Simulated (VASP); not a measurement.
Here is a VASP 6.6.1 calculation.

The input INCAR:

```
SYSTEM = BaH2
  ALGO = Normal
  EDIFF = 1E-7
  EDIFFG = -0.002
  ENCUT = 500
  GGA = CA
  GGA_COMPAT = .False.
  IBRION = 2
  ISIF = 3
  ISMEAR = 0
  LASPH = .True.
  LCHARG = .False.
  LREAL = .False.
  LWAVE = .False.
  NELM = 120
  NELMIN = 4
  NSW = 100
  PREC = Accurate
  PSTRESS = 450.0
  SIGMA = 0.1
```

File KPOINTS:

```
k-points
0
Gamma
  15 15 14
  0 0 0
```

Contents of POSCAR:

```
BaH2
1.0
    3.2039832994      0.0000000000      0.0000000000
   -1.6019916497      2.7747309306      0.0000000000
    0.0000000000      0.0000000000      2.9696733861
Ba H
1 2
Direct
    0.0000000000      0.0000000000      0.0000000000
    0.3333333333      0.6666666667      0.5000000000
    0.6666666667      0.3333333333      0.5000000000
```

Potentials or basis: VASP PAW LDA potentials, release 64 (Ba_sv, H).

Run with:

```sh
$ cat potpaw_LDA.64/Ba_sv/POTCAR potpaw_LDA.64/H/POTCAR > POTCAR
$ mpirun -np 1 vasp_std > vasp.out
```

Q: Estimate the band gap on the k mesh.

A: Zero (bands 6 and 7 overlap by 2.31 eV).

Q: Estimate the relaxed volume.

A: 9.26 Å³/atom.

Q: Predict the relaxed cell.

A: a = 3.275 Å, b = 3.275 Å, c = 2.990 Å, α = 90.00°, β = 90.00°, γ = 120.00°.

Q: What does it give for the space group after relaxing (to 0.1 Å)?

A: P6/mmm (No. 191).

Step by step:
```csv
step,energy change (eV),largest force (eV/Å),pressure (GPa),volume (Å³)
1,0.0000,0.0000,55.84,26.40
2,-0.6764,0.0000,37.84,28.74
3,-0.4111,0.0000,44.93,27.71
4,-0.4245,0.0000,44.96,27.75
5,-0.4331,0.0000,45.02,27.78
```

Caveat: the cell is relaxed towards a set pressure, so the run minimises the enthalpy, not the energy; spin-orbit coupling is left out, which moves the levels of the heavy elements.

Run time: the LDA cell relaxation behind this (3 atoms in its input) needed 93 s (wall time) on one MPI rank of Intel Xeon (Emerald Rapids). The host was shared, so the time is rough.
